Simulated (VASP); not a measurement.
Hf:

```
CELL_PARAMETERS angstrom
5.63618 0.00000 0.00000
0.00000 5.63618 0.00000
0.00000 0.00000 5.63618
ATOMIC_POSITIONS crystal
Hf 0.00000 0.00000 0.00000
Hf 0.50000 0.50000 0.50000
Hf 0.25000 0.00000 0.50000
Hf 0.75000 0.00000 0.50000
Hf 0.50000 0.25000 0.00000
Hf 0.50000 0.75000 0.00000
Hf 0.00000 0.50000 0.25000
Hf 0.00000 0.50000 0.75000
```

| Property | Result |
| --- | --- |
| Program | VASP 6.6.1 |
| Task | relaxation of cell and atoms |
| Functional | LDA |
| Potentials or basis | VASP PAW LDA potentials, release 64 (Hf_pv) |
| Cutoff | 500 eV |
| k mesh | 5 × 5 × 5 |
| Occupations | fermi-dirac, width 0.1 eV |
| Spin | no spin polarisation |

At the start: pressure -7.7 GPa; volume 22.38 Å³/atom.

**Question.** How do energy, volume and symmetry change on relaxing?

**Answer.** Over 4 steps the energy falls by 43.7 meV/atom and the volume is 20.65 Å³/atom (-7.7 %); space group Pm-3n (No. 223, to 0.1 Å) before and after.

The path:
```
step  energy change (eV)  largest force (eV/Å)  pressure (GPa)  volume (Å³)
   1              0.0000                0.0000           -7.68       179.04
   2              0.0222                0.0000            9.99       152.66
   3             -0.3492                0.0000           -0.13       165.47
   4             -0.3493                0.0000            0.05       165.21
```

Final structure:
```yaml
crystal:
  lattice:
    - [5.48712, 0.00000, 0.00000]
    - [0.00000, 5.48712, 0.00000]
    - [0.00000, 0.00000, 5.48712]
  atoms:
    - { symbol: Hf, position: [0.00000, 0.00000, 0.00000] }
    - { symbol: Hf, position: [0.50000, 0.50000, 0.50000] }
    - { symbol: Hf, position: [0.25000, 0.00000, 0.50000] }
    - { symbol: Hf, position: [0.75000, 0.00000, 0.50000] }
    - { symbol: Hf, position: [0.50000, 0.25000, 0.00000] }
    - { symbol: Hf, position: [0.50000, 0.75000, 0.00000] }
    - { symbol: Hf, position: [0.00000, 0.50000, 0.25000] }
    - { symbol: Hf, position: [0.00000, 0.50000, 0.75000] }
```

The LDA cell relaxation behind this (8 atoms in its input) took 5.2 min on one MPI rank of Intel Xeon (Emerald Rapids). Command: `mpirun -np 1 vasp_std > vasp.out`. The host was shared with other jobs, which can slow a run.
